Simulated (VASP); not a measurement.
# ZnO (P6_3mc) in VASP: notebook, part 2 of 2

VASP 6.6.1. The steps go on from the part before.

## Step 4: Relaxation of cell and atoms, RPBE, target pressure 2 GPa, at which the enthalpy is minimised

File INCAR:

```
PREC     = Accurate       # precision mode
ENCUT    = 600            # plane-wave cutoff, eV
EDIFF    = 1E-7           # SCF threshold, eV
ISMEAR   = 0              # smearing method
SIGMA    = 0.01           # smearing width, eV
LREAL    = F              # projectors in reciprocal space
LASPH    = T              # aspherical terms in the spheres
NELM     = 120            # most SCF steps
ALGO     = Normal         # electronic algorithm
ISIF     = 3              # what is computed and relaxed
LWAVE    = F              # write WAVECAR
LCHARG   = F              # write CHGCAR
GGA      = RP             # functional
IBRION   = 2              # ionic algorithm
NSW      = 80             # ionic steps
EDIFFG   = -0.01          # ionic threshold
PSTRESS  = 20.0         
GGA_COMPAT= F            
NELMIN   = 4
```

File KPOINTS:

```
Automatic mesh
0
Gamma
  6 6 3
```

File POSCAR:

```
ZnO
1.0
    3.2493080000      0.0000000000      0.0000000000
   -1.6246540000      2.8139832727      0.0000000000
    0.0000000000      0.0000000000      5.2057090000
Zn O
2 2
Direct
    0.3333333333      0.6666666667      0.5000000000
    0.6666666667      0.3333333333      0.0000000000
    0.6666666667      0.3333333333      0.3790100000
    0.3333333333      0.6666666667      0.8790100000
```

Potentials or basis: VASP PAW PBE potentials, release 64 (Zn, O).

Started as:

```sh
> cat potpaw_PBE.64/Zn/POTCAR potpaw_PBE.64/O/POTCAR > POTCAR
> mpirun -np 1 vasp_std > vasp.out
```

OUTCAR:

```text
PREC = Accurate
   ENCUT = 600
   EDIFF = 1E-7
   ISMEAR = 0
   LREAL = F
   LASPH = T
   NELM = 120
   ISIF = 3
   GGA = RP
   IBRION = 2
   NSW = 80
   EDIFFG = -0.01
   PSTRESS = 20.0
   NELMIN = 4

 ion  position               nearest neighbor table
   1  0.333  0.667  0.500-   4 1.97   3 1.98   3 1.98   3 1.98
   2  0.667  0.333  0.000-   3 1.97   4 1.98   4 1.98   4 1.98
   3  0.667  0.333  0.379-   2 1.97   1 1.98   1 1.98   1 1.98
   4  0.333  0.667  0.879-   1 1.97   2 1.98   2 1.98   2 1.98

  LATTYP: Found a hexagonal cell.
 ALAT       =     3.2493080000
 C/A-ratio  =     1.6020977390

  Lattice vectors:

 A1 = (   3.2493080000,   0.0000000000,   0.0000000000)
 A2 = (  -1.6246540000,   2.8139832727,   0.0000000000)
 A3 = (   0.0000000000,   0.0000000000,   5.2057090000)

Analysis of symmetry for initial positions (statically):
=====================================================================
 Subroutine PRICEL returns:
 Original cell was already a primitive cell.

 Routine SETGRP: Setting up the symmetry group for a
 hexagonal supercell.

 Subroutine GETGRP returns: Found 12 space group operations
 (whereof  6 operations were pure point group operations)
 out of a pool of 24 trial point group operations.

The static configuration has the point symmetry C_3v.
 The point group associated with its full space group is C_6v.

Analysis of symmetry for dynamics (positions and initial velocities):
=====================================================================
 Subroutine PRICEL returns:
 Original cell was already a primitive cell.

 Routine SETGRP: Setting up the symmetry group for a
 hexagonal supercell.

 Subroutine GETGRP returns: Found 12 space group operations
 (whereof  6 operations were pure point group operations)
 out of a pool of 24 trial point group operations.

The dynamic configuration has the point symmetry C_3v.
 The point group associated with its full space group is C_6v.

 Subroutine INISYM returns: Found 12 space group operations
 (whereof  6 operations are pure point group operations),
 and found     1 'primitive' translations

----------------------------------------------------------------------------------------

                                     Primitive cell

  volume of cell :      47.5984

  direct lattice vectors                    reciprocal lattice vectors
     3.249308000  0.000000000  0.000000000     0.307757836  0.177684070  0.000000000
    -1.624654000  2.813983273  0.000000000     0.000000000  0.355368139  0.000000000
     0.000000000  0.000000000  5.205709000     0.000000000  0.000000000  0.192096792

  length of vectors
     3.249308000  3.249308000  5.205709000     0.355368139  0.355368139  0.192096792

  position of ions in fractional coordinates (direct lattice)
     0.333333333  0.666666667  0.500000000
     0.666666667  0.333333333  0.000000000
     0.666666667  0.333333333  0.379010000
     0.333333333  0.666666667  0.879010000

  ion indices of the primitive-cell ions
   primitive index   ion index
                 1           1
                 2           2
                 3           3
                 4           4

----------------------------------------------------------------------------------------

 KPOINTS: Automatic mesh

Automatic generation of k-mesh.
 Grid dimensions read from file:
 generate k-points for:    6    6    3

 Generating k-lattice:

  Cartesian coordinates                     Fractional coordinates (reciprocal lattice)
     0.051292973  0.029614012  0.000000000     0.166666667  0.000000000  0.000000000
     0.000000000  0.059228023  0.000000000     0.000000000  0.166666667  0.000000000
     0.000000000  0.000000000  0.064032264     0.000000000  0.000000000  0.333333333

  Length of vectors
     0.059228023  0.059228023  0.064032264

  Shift w.r.t. Gamma in fractional coordinates (k-lattice)
     0.000000000  0.000000000  0.000000000

 Subroutine IBZKPT returns following result:
 ===========================================

 Found     14 irreducible k-points:

 Following reciprocal coordinates:
            Coordinates               Weight
  0.000000  0.000000  0.000000      1.000000
  0.166667  0.000000  0.000000      6.000000
  0.333333 -0.000000  0.000000      6.000000
  0.500000  0.000000  0.000000      3.000000
  0.166667  0.166667  0.000000      6.000000
  0.333333  0.166667  0.000000     12.000000
  0.333333  0.333333  0.000000      2.000000
  0.000000  0.000000  0.333333      2.000000
  0.166667  0.000000  0.333333     12.000000
  0.333333 -0.000000  0.333333     12.000000
  0.500000  0.000000  0.333333      6.000000
  0.166667  0.166667  0.333333     12.000000
  0.333333  0.166667  0.333333     24.000000
  0.333333  0.333333  0.333333      4.000000
   k-points           NKPTS =     14   k-points in BZ     NKDIM =     14   number of bands    NBANDS=     22
   number of dos      NEDOS =    301   number of ions     NIONS =      4
   total plane-waves  NPLWV =  32928
   dimension x,y,z NGX =    28 NGY =   28 NGZ =   42
   dimension x,y,z NGXF=    56 NGYF=   56 NGZF=   84
   ions per type =               2   2
   NGX,Y,Z   is equivalent  to a cutoff of  14.33, 14.33, 13.41 a.u.
   NGXF,Y,Z  is equivalent  to a cutoff of  28.65, 28.65, 26.83 a.u.
 SYSTEM =  unknown system
   PREC   = accura    normal or accurate (medium, high low for compatibility)
   ISTART =      0    job   : 0-new  1-cont  2-samecut
   ICHARG =      2    charge: 1-file 2-atom 10-const
   ISPIN  =      1    spin polarized calculation?
   LNONCOLLINEAR =      F non collinear calculations
   LSORBIT =      F    spin-orbit coupling
   LASPH  =      T    aspherical Exc in radial PAW
   ENCUT  =  600.0 eV  44.10 Ry    6.64 a.u.   6.49  6.49 10.40*2*pi/ulx,y,z
   NELM   =    120;   NELMIN=  4; NELMDL= -5     # of ELM steps
   EDIFF  = 0.1E-06   stopping-criterion for ELM
   LREAL  =      F    real-space projection
   EDIFFG = -.1E-01   stopping-criterion for IOM
   NSW    =     80    number of steps for IOM
   IBRION =      2    ionic relax: 0-MD 1-quasi-New 2-CG
   NFREE  =      1    steps in history (QN), initial steepest desc. (CG)
   ISIF   =      3    stress and relaxation
   ISYM   =      2    0-nonsym 1-usesym 2-fastsym
   POTIM  = 0.5000    time-step for ionic-motion
   TEBEG  =    0.0;   TEEND  =   0.0 temperature during run
   PSTRESS=   20.0 pullay stress
   NELECT =      36.0000    total number of electrons
   NUPDOWN=      -1.0000    fix difference up-down
   EMIN   =  10.00;   EMAX   =-10.00  energy-range for DOS
   EFERMI =   0.00;   METHOD = LEGACY
   ISMEAR =     0;   SIGMA  =   0.01  broadening in eV -4-tet -1-fermi 0-gaus
   EFERMI_NEDOS =   21; number of points for ismear=-14 and -15
   IALGO  =     38    algorithm
   IMIX   =      4    mixing-type and parameters
     AMIX     =   0.40;   BMIX     =  1.00
     AMIX_MAG =   1.60;   BMIX_MAG =  1.00
  volume/ion in A,a.u.               =      11.90        80.30
  Fermi-wavevector in a.u.,A,eV,Ry     =   1.491574  2.818667 30.270160  2.224794
  Thomas-Fermi vector in A             =   2.604212
   LORBIT       =      0    0 simple, 1 ext, 2 COOP (PROOUT), +10 PAW based schemes
   GGA     = RP    functional components
   LHFCALC =     F    Hartree Fock is set to
   AEXX    =    0.0000 exact exchange contribution
   IVDW    =     0    specifies the selected vdW correction
   LEPSILON=     F    determine dielectric tensor
   LRPA    =     F    only Hartree local field effects (RPA)
 conjugate gradient relaxation of ions
 non-spin polarized calculation
 Gauss-broadening in eV      SIGMA  =   0.01
  energy-cutoff  :      600.00
  volume of cell :       47.60
 maximum number of plane-waves:      1605
 NGX is ok and might be reduce to    28

--------------------------------------- Ionic step        1  -------------------------------------------

 number of electron      36.0000008 magnetization

 Free energy of the ion-electron system (eV)
  ---------------------------------------------------
  ext. energy  EPLUGINS =         0.00000000
  ---------------------------------------------------
  free energy    TOTEN  =       -16.25652722 eV

  energy without entropy =      -16.25652722  energy(sigma->0) =      -16.25652722

------------------------ aborting loop because EDIFF is reached ----------------------------------------

  FORCE on cell =-STRESS in cart. coord.  units (eV):
  Direction    XX          YY          ZZ          XY          YZ          ZX
  --------------------------------------------------------------------------------------
  -------------------------------------------------------------------------------------
  Total        2.9416174      2.9416174      3.4456081      0.0000000      0.0000000      0.0000000
  in kB       99.0157960     99.0157960    115.9802870      0.0000000      0.0000000      0.0000000
  external PRESSURE =      84.6706263 kB  Pullay stress =      20.0000000 kB
[... 145 lines left out ...]
  enthalpy is  TOTEN    =       -15.7358028865 eV   P V=        0.6311944204

--------------------------------------- Ionic step        5  -------------------------------------------

 number of electron      36.0000011 magnetization

 Free energy of the ion-electron system (eV)
  ---------------------------------------------------
  ext. energy  EPLUGINS =         0.00000000
  ---------------------------------------------------
  free energy    TOTEN  =       -16.36618233 eV

  energy without entropy =      -16.36618233  energy(sigma->0) =      -16.36618233

 E-fermi :   0.9509     XC(G=0): -10.3319

 val. band max:        0.8775641017   @ k =   0.0000   0.0000   0.0000
 cond. band min:       1.6688584290   @ k =   0.0000   0.0000   0.0000
 fundamental gap:      0.7912943272
 Fermi energy:         0.9508543351

 k-point     1 :       0.0000    0.0000    0.0000
  band No.  band energies     occupation
      1     -16.8454      2.00000
      2     -16.2237      2.00000
      3      -4.5461      2.00000
      4      -4.5461      2.00000
      5      -4.4972      2.00000
      6      -4.3732      2.00000
[... 370 lines left out ...]
  FREE ENERGIE OF THE ION-ELECTRON SYSTEM (eV)
  ---------------------------------------------------
  free  energy   TOTEN  =       -16.3661823263 eV

  energy  without entropy=      -16.3661823263  energy(sigma->0) =      -16.36618233

  enthalpy is  TOTEN    =       -15.7358531039 eV   P V=        0.6303292224

 reached required accuracy - stopping structural energy minimisation
```

It took 2.8 min on 1 thread of Intel Xeon 8481C, shared host; peak memory 0.18 GiB.

Results:

- Free energy: -16.3662 eV
- Relaxed volume: 12.62 Å³/atom
- Relaxed cell: a = 3.309 Å, b = 3.309 Å, c = 5.326 Å, α = 90.00°, β = 90.00°, γ = 120.00°
- Space group after relaxing (to 0.1 Å): P6_3mc (No. 186)
- Energy change on relaxing (the run minimises the enthalpy): -27.4 meV/atom
- Ionic steps: 5
- Pressure after relaxing: 2.0 GPa
- Largest force after relaxing: 0.006 eV/Å
- Band gap on the k mesh: 0.79 eV

Forces on the atoms (eV/Å):
```
Zn   0.000  0.000  0.006
Zn   0.000  0.000  0.006
O    0.000  0.000 -0.006
O    0.000  0.000 -0.006
```

Step by step:
```csv
step,energy change (eV),largest force (eV/Å),pressure (GPa),volume (Å³)
1,0.0000,0.0814,10.47,47.60
2,-0.1117,0.0241,-1.48,52.06
3,-0.1097,0.0006,2.04,50.50
4,-0.1105,0.0005,1.87,50.56
5,-0.1097,0.0064,2.04,50.49
```

Final structure:
```xyz
4
Lattice="3.3086 0.0000 0.0000 -1.6543 2.8653 0.0000 0.0000 0.0000 5.3264" Properties=species:S:1:pos:R:3 pbc="T T T"
Zn    0.0000    1.9102    2.6605
Zn    1.6543    0.9551    5.3237
O     1.6543    0.9551    2.0215
O     0.0000    1.9102    4.6847
```

Caveat: the cell is relaxed towards a set pressure, so the run minimises the enthalpy, not the energy; semilocal functionals underestimate gaps, and a narrow one can read as zero; the PAW data sets were made with another functional, which shifts forces and pressure a little.

## Step 5: Summary

```csv
task,cell,gap on the mesh (eV),pressure (GPa),largest force (eV/Å)
relaxation of cell and atoms,"relaxed to 6 GPa from a = 3.249, b = 3.249, c = 5.206 Å, angles 90.0, 90.0, 120.0°, 4 atoms, atomic positions A",0.83,6.0,0.01
single point,"a = 3.253, b = 3.253, c = 5.242 Å, angles 90.0, 90.0, 120.0°, 4 atoms, atomic positions B",0.86,9.0,-
relaxation of cell and atoms,"relaxed to 2 GPa from a = 3.249, b = 3.249, c = 5.206 Å, angles 90.0, 90.0, 120.0°, 4 atoms, atomic positions A",0.79,2.0,0.01
```

Alike in all rows: level RPBE; potentials or basis VASP PAW PBE potentials, release 64 (Zn, O); no spin polarisation; k mesh 6 × 6 × 3; cutoff (eV) 600; smearing gaussian 0.01 eV.

Caveats: the PAW data sets were made with another functional, which shifts forces and pressure a little; the cell is relaxed towards a set pressure, so the run minimises the enthalpy, not the energy (at least some runs); the cell stands under pressure (at least some runs); semilocal functionals underestimate gaps, and a narrow one can read as zero (at least some runs).

Total energies depend on the potentials used, so only differences within one code and one set of settings carry meaning.
